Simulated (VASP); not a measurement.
The system is Sb.

```
Sb
1.0
     5.16803    0.00000    0.00000
    -2.58401    4.47564    0.00000
     0.00000    0.00000    6.23312
Sb
4
Direct
  0.33333 0.66667 0.49140
  0.66667 0.33333 0.99140
  0.66667 0.33333 0.50860
  0.33333 0.66667 0.00860
```

* Program: VASP 6.6.1
* Task: relaxation of cell and atoms
* Functional: PBEsol
* Potentials or basis: VASP PAW PBE potentials, release 64 (Sb)
* Cutoff: 600 eV
* k mesh: 12 × 12 × 8
* Occupations: gaussian, width 0.1 eV
* Spin: no spin polarisation

At the start: pressure 0.0 GPa; volume 36.04 Å³/atom.

Question: Where does the relaxation end?

Answer: Over 9 steps the energy falls by 10.0 meV/atom and the volume is 36.91 Å³/atom (+2.4 %); space group P6_3/mmc (No. 194, to 0.1 Å) before and after.

Step by step:
| step | energy change (eV) | largest force (eV/Å) | pressure (GPa) | volume (Å³) |
| --- | --- | --- | --- | --- |
| 1 | 0.0000 | 0.1807 | 0.02 | 144.17 |
| 2 | -0.0067 | 0.1744 | 0.05 | 144.28 |
| 3 | -0.0125 | 0.1363 | 0.14 | 144.46 |
| 4 | -0.0163 | 0.1287 | 0.13 | 144.65 |
| 5 | -0.0260 | 0.0987 | 0.12 | 145.24 |
| 6 | -0.0372 | 0.0005 | 0.18 | 146.40 |
| 7 | -0.0380 | 0.0578 | 0.23 | 146.89 |
| 8 | -0.0401 | 0.0185 | -0.03 | 147.74 |
| 9 | -0.0401 | 0.0083 | 0.01 | 147.62 |

Final structure:
```xyz
4
Lattice="5.1897 0.0000 0.0000 -2.5948 4.4944 0.0000 0.0000 0.0000 6.3291" Properties=species:S:1:pos:R:3 pbc="T T T"
Sb    0.0000    2.9963    3.0257
Sb    2.5948    1.4981    6.1903
Sb    2.5948    1.4981    3.3033
Sb    0.0000    2.9963    0.1388
```

Caveat: the PAW data sets were made with another functional, which shifts forces and pressure a little.

Time and hardware: the PBEsol cell relaxation behind this (4 atoms in its input) needed 5.8 min on one MPI rank of AMD EPYC 9R45 (Zen 5). Launch command: `mpirun -np 1 vasp_std > vasp.out`. The host was shared with other jobs.
